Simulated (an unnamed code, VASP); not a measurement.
**GaP in VASP and in the unnamed code**

INCAR

```
PREC = Accurate
ENCUT = 520
EDIFF = 1E-6
ISMEAR = 0
SIGMA = 0.01
LREAL = F
LASPH = T
NELM = 60
ALGO = Normal
ISIF = 2
LWAVE = F
LCHARG = F
GGA = PE
NBANDS = 16
```

KPOINTS

```
Automatic mesh
0
Gamma
  6 6 6
```

File POSCAR:

```
GaP
1.0
    0.0000000000      2.7252500000      2.7252500000
    2.7252500000      0.0000000000      2.7252500000
    2.7252500000      2.7252500000      0.0000000000
Ga P
1 1
Direct
    0.0000000000      0.0000000000      0.0000000000
    0.2500000000      0.2700000000      0.2500000000
```

Input for the unnamed code:

```yaml
crystal:
  lattice:
    - [0.0, 2.72525, 2.72525]
    - [2.72525, 0.0, 2.72525]
    - [2.72525, 2.72525, 0.0]
  atoms:
    - { symbol: Ga, position: [0.0, 0.0, 0.0] }
    - { symbol: P, position: [0.25, 0.27, 0.25] }
basis:
  ecutwfc: 450.0
kpoints:
  mp_grid:
    grid: [6, 6, 6]
    shift: [0.0, 0.0, 0.0]
scf:
  occupations:
    method: fixed
output:
  forces: true
```

Alike in both runs: task single point; functional PBE; k mesh 6 × 6 × 6; no spin polarisation.

```csv
,VASP,unnamed code
version,VASP 6.6.1,unnamed code
potentials or method,"VASP PAW PBE potentials, release 64 (Ga_d, P), cutoff 520 eV","plane waves, PAW"
occupations,"gaussian, width 0.01 eV",fixed
valence electrons in the cell,18,18
```

|  | VASP | unnamed code | unnamed code less VASP |
| --- | --- | --- | --- |
| rms of the force components (eV/Å) | 0.451 | 0.454 | +0.0035 |

Atom by atom the forces differ by 0.003 eV/Å (rms over components).

Run times:

|  | VASP | unnamed code |
| --- | --- | --- |
| wall time | not given | 2.2 s |
| run on | 1 core | 1 thread |
| processor | Intel Xeon Platinum 8488C (Sapphire Rapids) | Arm Neoverse V2 |
| launch command | `mpirun -np 1 vasp_std > vasp.out` | not recorded |

Each time is that of a single run on a shared host, so it is rough. A run may also have computed things that aren't shown. The unnamed code was a development build.
